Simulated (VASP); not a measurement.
**TiAl14: single point with PBE**

System: TiAl14, a slab with vacuum.

```
CELL_PARAMETERS angstrom
4.28594 2.47449 0.00000
-4.28594 2.47449 0.00000
0.00000 0.00000 21.33190
ATOMIC_POSITIONS crystal
Al 0.00000 0.00000 0.28311
Al 0.33333 0.66667 0.28530
Al 0.66667 0.33333 0.28530
Al 0.33187 0.00000 0.39386
Al 0.66813 0.66813 0.39386
Al 0.00000 0.33187 0.39386
Al 0.67339 0.00000 0.50166
Al 0.00000 0.67339 0.50166
Al 0.32661 0.32661 0.50166
Al 0.33333 0.66667 0.60492
Al 0.66667 0.33333 0.60492
Al 0.35099 0.00000 0.71330
Al 0.64901 0.64901 0.71330
Al 0.00000 0.35099 0.71330
Ti 0.00000 0.00000 0.60996
```

- Program: VASP 6.6.1
- Task: single point
- Functional: PBE
- Potentials or basis: VASP PAW PBE potentials, release 64 (Al, Ti_sv)
- Cutoff: 400 eV
- k mesh: 9 × 9 × 1
- Occupations: methfessel-paxton, width 0.1 eV
- Spin: no spin polarisation

```yaml
Largest_force: 0.006 eV/Å
Band_gap_on_the_k_mesh: zero (bands 27 and 28 overlap by 1.36 eV)
```

Forces in eV/Å, atoms in the order of the input:
```
Al   0.000  0.000  0.002
Al   0.000  0.000  0.002
Al   0.000  0.000  0.002
Al   0.000  0.000 -0.001
Al   0.000  0.000 -0.001
Al   0.000  0.000 -0.001
Al  -0.003 -0.002 -0.003
Al   0.003 -0.002 -0.003
Al   0.000  0.003 -0.003
Al   0.000  0.000  0.000
Al   0.000  0.000  0.000
Al   0.002  0.001 -0.001
Al   0.000 -0.002 -0.001
Al  -0.002  0.001 -0.001
Ti   0.000  0.000  0.006
```

Levels at points of the mesh, in eV from the Fermi level:
```tsv
k point	band 23	band 24	band 25	band 26	band 27	band 28	band 29	band 30	band 31	band 32
(0.00, 0.00, 0.00)	-1.67	-1.61	-1.61	-1.15	-1.15	-0.96	-0.72	-0.24	-0.24	0.23
```

Wall time 4.2 min on 1 thread of Intel Xeon 8481C (shared host), peak memory 0.43 GiB.
